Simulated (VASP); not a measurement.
Write the native input for VASP 6.6.1 that does the following.

| Property | Result |
| --- | --- |
| Task | single point |
| Functional | PBE |
| Potentials or basis | VASP PAW PBE potentials, release 64 (Si) |
| Cutoff | 500 eV |
| k mesh | 10 × 10 × 5 |
| Occupations | fermi-dirac, width 0.02 eV |
| Spin | no spin polarisation |
| Dipole correction | no |
| Further INCAR settings | ALGO = Normal; EDIFF = 1e-06; NBANDS = 16 |

The structure of Si lies in POSCAR:

```
Si
1.0
    3.7926146380      0.0000000000      0.0000000000
   -1.8963073191      3.2845006233      0.0000000000
    0.0000000000      0.0000000000      6.2686517478
Si
4
Direct
    0.6666666667      0.3333333333      0.9369905000
    0.3333333333      0.6666666667      0.4369905000
    0.6666666667      0.3333333333      0.5630095000
    0.3333333333      0.6666666667      0.0630095000
```

This isn't the form of Si at room conditions, which is diamond.

The input as run:

INCAR

```
ALGO = Normal
EDIFF = 1E-6
ENCUT = 500
GGA = PE
GGA_COMPAT = F
ISIF = 2
ISMEAR = -1
LASPH = T
LCHARG = F
LREAL = F
LWAVE = F
NBANDS = 16
NELM = 120
PREC = Accurate
SIGMA = 0.02
```

KPOINTS

```
k-points
0
Gamma
  10 10 5
```

Potentials or basis: VASP PAW PBE potentials, release 64 (Si).

Command:

```bash
$ cat potpaw_PBE.64/Si/POTCAR > POTCAR
$ mpirun -np 1 vasp_std > vasp.out
```

Results of the run:

| Quantity | Value |
| --- | --- |
| Pressure | 4.4 GPa |
| Largest force | 0.007 eV/Å |
| Band gap on the k mesh | 0.35 eV (least direct gap 1.11 eV) |

Caveat: the cell stands under pressure.

Run time: 40 s on 1 thread of AMD EPYC 7R13, with other jobs on the host, peak memory 0.19 GiB.
